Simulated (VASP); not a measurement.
A run of VASP 6.6.1:

INCAR

```
SYSTEM = C10N
PREC = Accurate ; ENCUT = 520
EDIFF = 1E-6 ; ISMEAR = 0
SIGMA = 0.05 ; LREAL = Auto
LASPH = .True. ; NELM = 100
ALGO = Normal ; ISIF = 2
LWAVE = .False. ; LCHARG = .False.
LDIPOL = .True. ; IDIPOL = 3
DIPOL = 0.5 0.5 0.300 ; GGA = PE
IVDW = 12 ; NBANDS = 62
```

Contents of KPOINTS:

```
Automatic mesh
0
Gamma
  5 8 1
  0 0 0
```

Contents of POSCAR:

```
C10N
1.0
    5.0304222913      0.0000000000      0.0000000000
    0.0000000000      3.5570457144      0.0000000000
    0.0000000000      0.0000000000     23.3751415636
C N
20 2
Direct
    0.2500000000      0.0000000000      0.1711219583
    0.7500000000      0.0000000000      0.1711219583
    0.0000000000      0.2500000000      0.1711219583
    0.5000000000      0.2500000000      0.1711219583
    0.0000000000      0.5000000000      0.2249229405
    0.5000000000      0.5000000000      0.2249229405
    0.2500000000      0.7500000000      0.2249229405
    0.7500000000      0.7500000000      0.2249229405
    0.2500000000      0.0023818349      0.2785827709
    0.7500000000      0.0023818349      0.2785827709
    0.0000000000      0.2476181651      0.2785827709
    0.5000000000      0.2476181651      0.2785827709
    0.0000000000      0.5094747643      0.3338767234
    0.5000000000      0.5094747643      0.3338767234
    0.2500000000      0.7405252357      0.3338767234
    0.7500000000      0.7405252357      0.3338767234
    0.2500000000      0.0286707462      0.3796829011
    0.7500000000      0.0286707462      0.3796829011
    0.0000000000      0.2213292538      0.3796829011
    0.5000000000      0.2213292538      0.3796829011
    0.5000000000      0.0286707462      0.5037463209
    0.5000000000      0.0286707462      0.5508048595
```

Potentials or basis: VASP PAW PBE potentials, release 64 (C, N).

Launch:

```bash
$ cat potpaw_PBE.64/C/POTCAR potpaw_PBE.64/N/POTCAR > POTCAR
$ mpirun -np 1 vasp_std > vasp.out
```

Hardware: 1 thread of Intel(R) Xeon(R) Platinum 8488C (Sapphire Rapids), with other jobs on the host.

Problem. How long does it take, and how much memory?

Solution. Wall time 13 min on 1 thread of Intel(R) Xeon(R) Platinum 8488C (Sapphire Rapids), with other jobs on the host, peak memory 0.6 GiB. Counts: scf iterations 28, k points 15.
